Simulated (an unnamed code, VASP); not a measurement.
**Two plane-wave programs on Fe3Ge**

```
CELL_PARAMETERS angstrom
3.66050 0.00000 0.00000
0.00000 3.66050 0.00000
0.00000 0.00000 3.66050
ATOMIC_POSITIONS crystal
Fe 0.00000 0.50000 0.50000
Fe 0.50000 0.50000 0.00000
Fe 0.50000 0.00000 0.50000
Ge 0.00000 0.00000 0.00000
```

Alike in both runs: task relaxation of cell and atoms; functional LDA; k mesh 6 × 6 × 6; occupations fermi-dirac, width 0.1 eV; collinear spin.

|  | VASP | unnamed code |
| --- | --- | --- |
| version | VASP 6.6.1 | unnamed code |
| potentials or method | VASP PAW LDA potentials, release 64 (Fe_sv, Ge_d), cutoff 690 eV | plane waves, PAW |
| valence electrons in the cell | 62 | 62 |

```tsv
	VASP	unnamed code	unnamed code less VASP
net moment per atom (μB)	1.31	1.42	+0.109
size of the moment on the site where the two differ most (μB)	1.68	1.90	+0.216
relaxed volume (Å³/atom)	10.94	11.04	+0.095
relaxed length of the cell vector where the two differ most in proportion (Å)	3.524	3.534	+0.0102
```

The net moments are unlike, so the other rows may belong to different states. LDA's correlation is that of Perdew and Zunger in VASP and of Perdew and Wang (1992) in the unnamed code. Site moments also hang on the region over which each program counts them. The unnamed code's warnings: given moment on shells.
